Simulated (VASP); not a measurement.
# TiB3 (P6_3/mmc) in VASP: single point with PBE

Aim: the single point of TiB3 with PBE.

All numbers are computed with VASP 6.6.1; they aren't measurements. Logs are shortened: lines on timing, memory, paths and dates and some standing lists are left out, and cuts for length are marked.

## 1. The cell of the first run

It takes space group P6_3/mmc (No. 194, hexagonal). The conventional cell has a = 4.628 Å, b = 4.628 Å, c = 3.714 Å, α = 90.00°, β = 90.00°, γ = 120.00°. Ti (site symmetry -6m2) has 12 B at 2.29 to 2.31 Å within 3.0 Å. Within 3.0 Å of B (site symmetry mm2) lie 4 Ti at 2.29 to 2.31 Å and 8 B at 2.29 to 2.32 Å.

## 2. Single point, PBE

The input, INCAR:

```
SYSTEM = TiB3
PREC = Accurate ; ENCUT = 500
EDIFF = 1E-6 ; ISMEAR = 0
SIGMA = 0.1 ; LREAL = .FALSE.
LASPH = .TRUE. ; NELM = 120
ALGO = Normal ; ISIF = 2
LWAVE = .FALSE. ; LCHARG = .FALSE.
GGA = PE ; NBANDS = 31
GGA_COMPAT = .FALSE.
```

The input, KPOINTS:

```
regular mesh
0
G
  6 6 6
  0 0 0
```

The input, POSCAR:

```
TiB3
1.0
    4.6275152379      0.0000000000      0.0000000000
   -2.3137576189      4.0075457524      0.0000000000
    0.0000000000      0.0000000000      3.7142949684
Ti B
2 6
Direct
    0.3333333333      0.6666666667      0.2500000000
    0.6666666667      0.3333333333      0.7500000000
    0.8330000000      0.6660000000      0.2500000000
    0.1670000000      0.8330000000      0.7500000000
    0.3340000000      0.1670000000      0.2500000000
    0.1670000000      0.3340000000      0.7500000000
    0.8330000000      0.1670000000      0.2500000000
    0.6660000000      0.8330000000      0.7500000000
```

Potentials or basis: VASP PAW PBE potentials, release 64 (Ti_sv, B).

Started as:

```
$ cat potpaw_PBE.64/Ti_sv/POTCAR potpaw_PBE.64/B/POTCAR > POTCAR
$ mpirun -np 1 vasp_std > vasp.out
```

OUTCAR:

```text
SYSTEM = TiB3
   PREC = Accurate
   ENCUT = 500
   EDIFF = 1E-6
   ISMEAR = 0
   LREAL = .FALSE.
   LASPH = .TRUE.
   NELM = 120
   ISIF = 2
   GGA = PE

 ion  position               nearest neighbor table
   1  0.333  0.667  0.250-   4 2.29   4 2.29   6 2.29   6 2.29   8 2.29   8 2.29   5 2.31   3 2.31
                             7 2.31   7 2.31   5 2.31   3 2.31
   2  0.667  0.333  0.750-   7 2.29   7 2.29   3 2.29   3 2.29   5 2.29   5 2.29   8 2.31   6 2.31
                             4 2.31   4 2.31   8 2.31   6 2.31
   3  0.833  0.666  0.250-   2 2.29   2 2.29   1 2.31   1 2.31
   4  0.167  0.833  0.750-   1 2.29   1 2.29   2 2.31   2 2.31
   5  0.334  0.167  0.250-   2 2.29   2 2.29   1 2.31   1 2.31
   6  0.167  0.334  0.750-   1 2.29   1 2.29   2 2.31   2 2.31
   7  0.833  0.167  0.250-   2 2.29   2 2.29   1 2.31   1 2.31
   8  0.666  0.833  0.750-   1 2.29   1 2.29   2 2.31   2 2.31

  LATTYP: Found a hexagonal cell.
 ALAT       =     4.6275152379
 C/A-ratio  =     0.8026542923

  Lattice vectors:

 A1 = (   4.6275152379,   0.0000000000,   0.0000000000)
 A2 = (  -2.3137576189,   4.0075457524,   0.0000000000)
 A3 = (   0.0000000000,   0.0000000000,   3.7142949684)

Analysis of symmetry for initial positions (statically):
=====================================================================
 Subroutine PRICEL returns:
 Original cell was already a primitive cell.

 Routine SETGRP: Setting up the symmetry group for a
 hexagonal supercell.

 Subroutine GETGRP returns: Found 24 space group operations
 (whereof 12 operations were pure point group operations)
 out of a pool of 24 trial point group operations.

The static configuration has the point symmetry D_3d.
 The point group associated with its full space group is D_6h.

Analysis of symmetry for dynamics (positions and initial velocities):
=====================================================================
 Subroutine PRICEL returns:
 Original cell was already a primitive cell.

 Routine SETGRP: Setting up the symmetry group for a
 hexagonal supercell.

 Subroutine GETGRP returns: Found 24 space group operations
 (whereof 12 operations were pure point group operations)
 out of a pool of 24 trial point group operations.

The dynamic configuration has the point symmetry D_3d.
 The point group associated with its full space group is D_6h.

 Subroutine INISYM returns: Found 24 space group operations
 (whereof 12 operations are pure point group operations),
 and found     1 'primitive' translations

----------------------------------------------------------------------------------------

                                     Primitive cell

  volume of cell :      68.8815

  direct lattice vectors                    reciprocal lattice vectors
     4.627515238  0.000000000  0.000000000     0.216098694  0.124764639  0.000000000
    -2.313757619  4.007545752  0.000000000     0.000000000  0.249529278  0.000000000
     0.000000000  0.000000000  3.714294968     0.000000000  0.000000000  0.269230098

  length of vectors
     4.627515238  4.627515238  3.714294968     0.249529278  0.249529278  0.269230098

  position of ions in fractional coordinates (direct lattice)
     0.333333333  0.666666667  0.250000000
     0.666666667  0.333333333  0.750000000
     0.833000000  0.666000000  0.250000000
     0.167000000  0.833000000  0.750000000
     0.334000000  0.167000000  0.250000000
     0.167000000  0.334000000  0.750000000
     0.833000000  0.167000000  0.250000000
     0.666000000  0.833000000  0.750000000

  ion indices of the primitive-cell ions
   primitive index   ion index
                 1           1
                 2           2
                 3           3
                 4           4
                 5           5
                 6           6
                 7           7
                 8           8

----------------------------------------------------------------------------------------

 KPOINTS: regular mesh

Automatic generation of k-mesh.
 Grid dimensions read from file:
 generate k-points for:    6    6    6

 Generating k-lattice:

  Cartesian coordinates                     Fractional coordinates (reciprocal lattice)
     0.036016449  0.020794107  0.000000000     0.166666667  0.000000000  0.000000000
     0.000000000  0.041588213  0.000000000     0.000000000  0.166666667  0.000000000
     0.000000000  0.000000000  0.044871683     0.000000000  0.000000000  0.166666667

  Length of vectors
     0.041588213  0.041588213  0.044871683

  Shift w.r.t. Gamma in fractional coordinates (k-lattice)
     0.000000000  0.000000000  0.000000000

 Subroutine IBZKPT returns following result:
 ===========================================

 Found     28 irreducible k-points:

 Following reciprocal coordinates:
            Coordinates               Weight
  0.000000  0.000000  0.000000      1.000000
  0.166667  0.000000  0.000000      6.000000
  0.333333  0.000000  0.000000      6.000000
  0.500000  0.000000  0.000000      3.000000
  0.166667  0.166667  0.000000      6.000000
  0.333333  0.166667  0.000000     12.000000
[... 16 lines left out ...]
  0.166667  0.000000  0.500000      6.000000
  0.333333  0.000000  0.500000      6.000000
 [... further k-points ...]
   k-points           NKPTS =     28   k-points in BZ     NKDIM =     28   number of bands    NBANDS=     31
   number of dos      NEDOS =    301   number of ions     NIONS =      8
   total plane-waves  NPLWV =  36288
   dimension x,y,z NGX =    36 NGY =   36 NGZ =   28
   dimension x,y,z NGXF=    72 NGYF=   72 NGZF=   56
   ions per type =               2   6
   NGX,Y,Z   is equivalent  to a cutoff of  12.93, 12.93, 12.53 a.u.
   NGXF,Y,Z  is equivalent  to a cutoff of  25.87, 25.87, 25.06 a.u.
 SYSTEM =  TiB3
   PREC   = accura    normal or accurate (medium, high low for compatibility)
   ISTART =      0    job   : 0-new  1-cont  2-samecut
   ICHARG =      2    charge: 1-file 2-atom 10-const
   ISPIN  =      1    spin polarized calculation?
   LNONCOLLINEAR =      F non collinear calculations
   LSORBIT =      F    spin-orbit coupling
   LASPH  =      T    aspherical Exc in radial PAW
   ENCUT  =  500.0 eV  36.75 Ry    6.06 a.u.   8.44  8.44  6.77*2*pi/ulx,y,z
   NELM   =    120;   NELMIN=  2; NELMDL= -5     # of ELM steps
   EDIFF  = 0.1E-05   stopping-criterion for ELM
   LREAL  =      F    real-space projection
   EDIFFG = 0.1E-04   stopping-criterion for IOM
   NSW    =      0    number of steps for IOM
   IBRION =     -1    ionic relax: 0-MD 1-quasi-New 2-CG
   NFREE  =      0    steps in history (QN), initial steepest desc. (CG)
   ISIF   =      2    stress and relaxation
   ISYM   =      2    0-nonsym 1-usesym 2-fastsym
   POTIM  = 0.5000    time-step for ionic-motion
   TEBEG  =    0.0;   TEEND  =   0.0 temperature during run
   PSTRESS=    0.0 pullay stress
   NELECT =      42.0000    total number of electrons
   NUPDOWN=      -1.0000    fix difference up-down
   EMIN   =  10.00;   EMAX   =-10.00  energy-range for DOS
   EFERMI =   0.00;   METHOD = LEGACY
   ISMEAR =     0;   SIGMA  =   0.10  broadening in eV -4-tet -1-fermi 0-gaus
   EFERMI_NEDOS =   21; number of points for ismear=-14 and -15
   IALGO  =     38    algorithm
   IMIX   =      4    mixing-type and parameters
     AMIX     =   0.40;   BMIX     =  1.00
     AMIX_MAG =   1.60;   BMIX_MAG =  1.00
  volume/ion in A,a.u.               =       8.61        58.10
  Fermi-wavevector in a.u.,A,eV,Ry     =   1.388216  2.623348 26.220378  1.927143
  Thomas-Fermi vector in A             =   2.512363
   LORBIT       =      0    0 simple, 1 ext, 2 COOP (PROOUT), +10 PAW based schemes
   GGA     = PE    functional components
   LHFCALC =     F    Hartree Fock is set to
   AEXX    =    0.0000 exact exchange contribution
   IVDW    =     0    specifies the selected vdW correction
   LEPSILON=     F    determine dielectric tensor
   LRPA    =     F    only Hartree local field effects (RPA)
 non-spin polarized calculation
 Gauss-broadening in eV      SIGMA  =   0.10
  energy-cutoff  :      500.00
  volume of cell :       68.88
 maximum number of plane-waves:      1778
 NGX is ok and might be reduce to    36

 number of electron      41.9999991 magnetization

 Free energy of the ion-electron system (eV)
  ---------------------------------------------------
  ext. energy  EPLUGINS =         0.00000000
  ---------------------------------------------------
  free energy    TOTEN  =       -52.57546109 eV

  energy without entropy =      -52.54881603  energy(sigma->0) =      -52.56213856

 E-fermi :   9.2341     XC(G=0): -12.5021

 val. band max:        9.2265873181   @ k =   0.3333   0.0000   0.5000
 cond. band min:       9.2566674211   @ k =   0.5000   0.0000   0.1667
 fundamental gap:      0.0300801029
 Fermi energy:         9.2340905161

 k-point     1 :       0.0000    0.0000    0.0000
  band No.  band energies     occupation
      1     -47.2749      2.00000
      2     -47.2349      2.00000
      3     -23.7172      2.00000
      4     -23.7172      2.00000
      5     -23.6876      2.00000
      6     -23.5816      2.00000
[... 23 lines left out ...]
     30      13.8711      0.00000
     31      13.8711      0.00000

 k-point     2 :       0.1667    0.0000    0.0000
  band No.  band energies     occupation
      1     -47.2725      2.00000
      2     -47.2373      2.00000
      3     -23.7234      2.00000
      4     -23.7129      2.00000
      5     -23.6797      2.00000
      6     -23.5873      2.00000
[... 23 lines left out ...]
     30      13.8515      0.00000
     31      14.1194      0.00000

 k-point     3 :       0.3333    0.0000    0.0000
  band No.  band energies     occupation
      1     -47.2665      2.00000
      2     -47.2434      2.00000
      3     -23.7343      2.00000
      4     -23.7032      2.00000
      5     -23.6595      2.00000
      6     -23.5998      2.00000
[... 23 lines left out ...]
     30      13.3250      0.00000
     31      14.1833      0.00000

 k-point     4 :       0.5000    0.0000    0.0000
  band No.  band energies     occupation
      1     -47.2616      2.00000
      2     -47.2483      2.00000
      3     -23.7393      2.00000
      4     -23.6976      2.00000
      5     -23.6433      2.00000
      6     -23.6068      2.00000
[... 23 lines left out ...]
     30      12.8286      0.00000
     31      13.9181      0.00000

 k-point     5 :       0.1667    0.1667    0.0000
  band No.  band energies     occupation
      1     -47.2683      2.00000
      2     -47.2416      2.00000
      3     -23.7345      2.00000
      4     -23.7015      2.00000
      5     -23.6654      2.00000
      6     -23.6000      2.00000
[... 23 lines left out ...]
     30      13.6905      0.00000
     31      13.9195      0.00000
[... 542 lines left out ...]
     30      12.7597      0.00000
     31      14.2722      0.00000

 k-point    22 :       0.0000    0.0000    0.5000
  band No.  band energies     occupation
      1     -47.2524      2.00000
      2     -47.2524      2.00000
      3     -23.6822      2.00000
      4     -23.6822      2.00000
      5     -23.6452      2.00000
      6     -23.6452      2.00000
[... 23 lines left out ...]
     30      14.4103      0.00000
     31      14.4105      0.00000

 k-point    23 :       0.1667    0.0000    0.5000
  band No.  band energies     occupation
      1     -47.2523      2.00000
      2     -47.2523      2.00000
      3     -23.7142      2.00000
      4     -23.7142      2.00000
      5     -23.6452      2.00000
      6     -23.6452      2.00000
[... 23 lines left out ...]
     30      13.8615      0.00000
     31      14.3532      0.00000

 k-point    24 :       0.3333    0.0000    0.5000
  band No.  band energies     occupation
      1     -47.2524      2.00000
      2     -47.2524      2.00000
      3     -23.7471      2.00000
      4     -23.7471      2.00000
      5     -23.6453      2.00000
      6     -23.6453      2.00000
[... 23 lines left out ...]
     30      13.4980      0.00000
     31      14.5848      0.00000

 [... further k-points ...]

------------------------ aborting loop because EDIFF is reached ----------------------------------------

  FORCE on cell =-STRESS in cart. coord.  units (eV):
  Direction    XX          YY          ZZ          XY          YZ          ZX
  --------------------------------------------------------------------------------------
  -------------------------------------------------------------------------------------
  Total       -6.2701255     -6.2701255     -0.6850800     -0.0000000      0.0000000     -0.0000000
  in kB     -145.8424926   -145.8424926    -15.9348916     -0.0000000      0.0000000     -0.0000000
  external PRESSURE =    -102.5399590 kB  Pullay stress =       0.0000000 kB

 VOLUME and BASIS-vectors are now :
 -----------------------------------------------------------------------------
  energy-cutoff  :      500.00
  volume of cell :       68.88
      direct lattice vectors                 reciprocal lattice vectors
     4.627515238  0.000000000  0.000000000     0.216098694  0.124764639  0.000000000
    -2.313757619  4.007545752  0.000000000     0.000000000  0.249529278  0.000000000
     0.000000000  0.000000000  3.714294968     0.000000000  0.000000000  0.269230098

 POSITION                                       TOTAL-FORCE (eV/Angst)
 -----------------------------------------------------------------------------------
     -0.00000      2.67170      0.92857        -0.000000      0.000000      0.000000
      2.31376      1.33585      2.78572        -0.000000      0.000000      0.000000
      2.31376      2.66903      0.92857         0.000000      2.632982     -0.000000
     -1.15457      3.33829      2.78572        -2.280229      1.316491      0.000000
      1.15919      0.66926      0.92857        -2.280229     -1.316491      0.000000
      0.00000      1.33852      2.78572        -0.000000     -2.632982      0.000000
      3.46832      0.66926      0.92857         2.280229     -1.316491      0.000000
      1.15457      3.33829      2.78572         2.280229      1.316491      0.000000
 -----------------------------------------------------------------------------------
    total drift:                                0.000000     -0.000000      0.000000

  FREE ENERGIE OF THE ION-ELECTRON SYSTEM (eV)
  ---------------------------------------------------
  free  energy   TOTEN  =       -52.5754610943 eV

  energy  without entropy=      -52.5488160271  energy(sigma->0) =      -52.56213856
```

Wall time 84 s (1 thread of Intel Xeon (Emerald Rapids), shared host); peak memory 0.2 GiB.

Results:

- Free energy: -52.5755 eV
- Pressure: -10.3 GPa
- Largest force: 2.633 eV/Å
- Band gap on the k mesh: zero (bands 21 and 22 overlap by 0.59 eV)

Forces in eV/Å, atoms in the order of the input:
```
Ti   0.000  0.000  0.000
Ti   0.000  0.000  0.000
B    0.000  2.633  0.000
B   -2.280  1.316  0.000
B   -2.280 -1.316  0.000
B    0.000 -2.633  0.000
B    2.280 -1.316  0.000
B    2.280  1.316  0.000
```

Caveat: the stress differs along the axes, from -15 to -2 GPa; forces of over 1 eV/Å act on the atoms, so gaps and moduli don't describe the material at rest.

The gap in the log of VASP goes by the Fermi energy; the results here count the filled bands.